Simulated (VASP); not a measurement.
Here is a VASP 6.6.1 calculation.

INCAR

```
ALGO = Normal
EDIFF = 1E-6
ENCUT = 520
GGA = PE
GGA_COMPAT = False
ISIF = 2
ISMEAR = 0
ISPIN = 2
ISYM = -1
LASPH = True
LCHARG = False
LORBIT = 11
LREAL = Auto
LWAVE = False
MAGMOM = 0 0 0 0 0.01 0 0 0 0 0 0 0 0 0 0 0 0 0.07 0.07 0 0.01 0.05 0.01 0 0 0 0.05 0.01 0 0.07 0.07 0 0.5
NBANDS = 170
NELM = 200
NUPDOWN = 1.0
PREC = Accurate
SIGMA = 0.01
```

The input KPOINTS:

```
explicit points
1
Reciprocal
  0.25000000   0.25000000   0.25000000 1
```

The input POSCAR:

```
Ga16HN16
1.0
    6.4372426901      0.0000000029      0.0000000000
   -3.2186213475      5.5748156985      0.0000000000
    0.0000000000      0.0000000000     10.4870679900
Ga N H
16 16 1
Direct
    0.3329707612      0.1663977791      0.2500366907
    0.1640744659      0.3346885695      0.4997536767
    0.3337287321      0.1661088416      0.7479688514
    0.1636909233      0.3324909173      0.9992609258
    0.3323787852      0.6665596596      0.2518545066
    0.1641642017      0.8347925358      0.4996670126
    0.3330565322      0.6658403164      0.7499592256
    0.1633041576      0.8355852018      0.9987574590
    0.8322509466      0.1665126572      0.2502782767
    0.6641071713      0.3347812501      0.4990098747
    0.8327702507      0.1661442154      0.7483042860
    0.6645673624      0.3343003523      0.9988462913
    0.8323665510      0.6657538706      0.2500523379
    0.6642990341      0.8348930709      0.4997682415
    0.8327586865      0.6650785263      0.7479597161
    0.6665997578      0.8353292764      0.9992310889
    0.3310466122      0.1678151847      0.4384615512
    0.1671961731      0.3366288361      0.1906187308
    0.3355360604      0.1695728273      0.9355342175
    0.1662785953      0.3331405703      0.6881340637
    0.3312323521      0.6678344419      0.4395929752
    0.1670066421      0.8319214825      0.1899736542
    0.3315927835      0.6675324380      0.9390100568
    0.1663288601      0.8327325429      0.6879700662
    0.8311328941      0.1678833603      0.4386586624
    0.6656500637      0.3332873644      0.1880806556
    0.8297771385      0.1693772821      0.9362019620
    0.6661969490      0.3327716042      0.6867602330
    0.8312350011      0.6679800168      0.4384859197
    0.6624431177      0.8318171866      0.1906175449
    0.8294272099      0.6634278894      0.9355145180
    0.6659447436      0.8327659405      0.6881572112
   -0.0013115166      0.0002787668      0.0784667436
```

Potentials or basis: VASP PAW PBE potentials, release 64 (Ga_d, N, H).

The run is started by

```sh
$ cat potpaw_PBE.64/Ga_d/POTCAR potpaw_PBE.64/N/POTCAR potpaw_PBE.64/H/POTCAR > POTCAR
$ mpirun -np 1 vasp_std > vasp.out
```

Q: Predict the largest force.

A: 0.013 eV/Å.

Q: Estimate the pressure.

A: 0.4 GPa.

Forces on the atoms (eV/Å):
```
Ga  -0.003  0.002 -0.003
Ga   0.002 -0.003 -0.003
Ga   0.000  0.002 -0.005
Ga   0.002 -0.003  0.004
Ga  -0.002 -0.001 -0.005
Ga   0.003 -0.002  0.002
Ga  -0.001  0.001 -0.003
Ga   0.005 -0.002  0.005
Ga  -0.001  0.005 -0.002
Ga   0.001 -0.002  0.001
Ga  -0.002  0.001  0.000
Ga   0.003 -0.001  0.004
Ga  -0.002  0.005 -0.003
Ga   0.001 -0.002 -0.003
Ga  -0.001  0.003 -0.004
Ga   0.000 -0.004  0.004
N   -0.002  0.002  0.002
N    0.002  0.002  0.004
N    0.005  0.004 -0.003
N    0.001 -0.002  0.006
N   -0.001  0.002  0.003
N    0.001 -0.002  0.002
N    0.001  0.002  0.001
N    0.000 -0.002  0.003
N   -0.001  0.001 -0.002
N    0.001 -0.002 -0.003
N   -0.009  0.008 -0.006
N    0.000  0.000  0.001
N   -0.001  0.001  0.002
N   -0.001 -0.004  0.004
N   -0.001 -0.010 -0.004
N    0.001 -0.001  0.004
H   -0.002  0.001 -0.002
```

Caveat: the total moment is fixed, so each spin has its own Fermi level and the state may be an excited one.

The PBE single point behind this (33 atoms in its input) took 4 min of wall time on one MPI rank of AMD EPYC 9R45 (Zen 5). The host was shared with other jobs.
